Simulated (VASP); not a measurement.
## Cl: single point with PBE

Crystal: Cl.

```
Cl
1.0
     2.90736    0.00000    0.00000
     0.00000    2.90736    0.00000
     0.00000    0.00000    2.90736
Cl
1
Direct
  0.00000 0.00000 0.00000
```

```
Program                : VASP 6.6.1
Task                   : single point
Functional             : PBE
Potentials or basis    : VASP PAW PBE potentials, release 64 (Cl)
Cutoff                 : 520 eV
k mesh                 : 18 × 18 × 18
Occupations            : fermi-dirac, width 0.05 eV
Spin                   : no spin polarisation
Dipole correction      : no
Further INCAR settings : ALGO = Normal; EDIFF = 1e-06; NBANDS = 10
```

```
Pressure               : -1.5 GPa
Band gap on the k mesh : zero (an odd number of electrons rules out a gap without spin polarisation)
```

Levels at points of the mesh, in eV from the Fermi level:
```csv
k point,band 1,band 2,band 3,band 4,band 5,band 6,band 7,band 8
"(0.00, 0.00, 0.00)",-15.41,-0.11,-0.11,-0.11,8.08,10.44,10.44,20.43
"(0.50, 0.00, 0.00)",-14.43,-4.63,0.43,0.43,11.54,11.92,13.08,15.15
"(0.50, 0.50, 0.00)",-13.52,-3.59,-3.59,0.91,6.89,13.49,16.48,16.48
"(0.50, 0.50, 0.50)",-12.66,-2.74,-2.74,-2.74,9.24,9.24,9.24,14.37
```

It took 18 s on 1 thread of Oxide Virtual Turin-like Processor, on a shared host, peak memory 0.13 GiB.

Caveat: an odd number of electrons without spin polarisation forces a metal; a magnetic or distorted state may lie lower.
